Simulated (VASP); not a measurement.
A run of VASP 6.6.1:

File INCAR:

```
  PREC = Accurate
  ENCUT = 500
  EDIFF = 1E-6
  ISMEAR = 0
  SIGMA = 0.2
  LREAL = False
  LASPH = True
  NELM = 120
  ALGO = Normal
  ISIF = 2
  LWAVE = False
  LCHARG = True
  GGA = PE
  LELF = True
  LVHAR = True
  NBANDS = 37
  GGA_COMPAT = False
```

The input KPOINTS:

```
Automatic mesh
0
Gamma
  3 3 2
```

Contents of POSCAR:

```
Nb2Te5
1.0
    5.1521416857      0.0000000000      0.0000000000
    0.0000000000      5.3885593829      0.0000000000
    0.0000000000      0.0000000000      8.8762326738
Nb Te
2 5
Direct
    0.5000000000      0.0000000000      0.5000000000
    0.0000000000      0.0000000000      0.0000000000
    0.0000000000      0.0000000000      0.3210440576
    0.0000000000      0.0000000000      0.6789559424
    0.5000000000      0.5000000000      0.5000000000
    0.5000000000      0.0000000000      0.0000000000
    0.0000000000      0.5000000000      0.0000000000
```

Potentials or basis: VASP PAW PBE potentials, release 64 (Nb_sv, Te).

Launch:

```bash
$ cat potpaw_PBE.64/Nb_sv/POTCAR potpaw_PBE.64/Te/POTCAR > POTCAR
$ mpirun -np 1 vasp_std > vasp.out
```

Hardware: 1 thread of Intel Xeon 8481C (shared host).

Q: Estimate the wall time of this run.

A: It took 2.5 min on 1 thread of Intel Xeon 8481C, with other jobs on the host, peak memory 0.34 GiB. Counts: scf iterations 18, k points 8.
